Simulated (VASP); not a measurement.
A run of VASP 6.6.1 is set up as follows.

File POSCAR:

```
MnSe
1.0
    0.0000000000      2.7200000000      2.7200000000
    2.7200000000      0.0000000000      2.7200000000
    2.7200000000      2.7200000000      0.0000000000
Mn Se
1 1
Direct
    0.0000000000      0.0000000000      0.0000000000
    0.5000000000      0.5000000000      0.5000000000
```

The input INCAR.step1:

```
SYSTEM = MnSe
PREC = Accurate
ENCUT = 520
ISMEAR = 0
SIGMA = 0.1
LREAL = .False.
LASPH = .True.
NELM = 150
ISPIN = 2
MAGMOM = 4.98 0.16
LMAXMIX = 4
NBANDS = 20
GGA = PE
ALGO = Normal
EDIFF = 1E-4
LWAVE = .True.
LCHARG = .False.
```

File INCAR.step2:

```
SYSTEM = MnSe
PREC = Accurate
ENCUT = 520
EDIFF = 1E-6
ISMEAR = 0
SIGMA = 0.1
LREAL = .False.
LASPH = .True.
NELM = 150
ALGO = Normal
ISIF = 2
LWAVE = .False.
LCHARG = .False.
ISPIN = 2
MAGMOM = 4.98 0.16
LORBIT = 11
LMAXMIX = 4
METAGGA = R2SCAN
LMIXTAU = .True.
NBANDS = 20
ISTART = 1
```

File KPOINTS:

```
regular mesh
0
Gamma
  14 14 14
  0 0 0
```

Potentials or basis: VASP PAW PBE potentials, release 64 (Mn_pv, Se).

Launch:

```sh
$ cat potpaw_PBE.64/Mn_pv/POTCAR potpaw_PBE.64/Se/POTCAR > POTCAR
$ cp INCAR.step1 INCAR
$ mpirun -np 1 vasp_std > vasp.out
$ cp INCAR.step2 INCAR
$ mpirun -np 1 vasp_std > vasp.out
```

Task: What does it give for the pressure?

Result: 1.3 GPa.

Task: What does it give for the net moment?

Result: 4.99 μB per cell.

Caveat: the PAW data sets were made with another functional, which shifts forces and pressure a little; a cell with one magnetic atom can't hold antiferromagnetic order, which such compounds often take.

Cost: the r2SCAN single point behind this (2 atoms in its input) took 5.3 min of wall time on one MPI rank of Intel Xeon 6975P-C (Granite Rapids). The host was shared with other jobs.
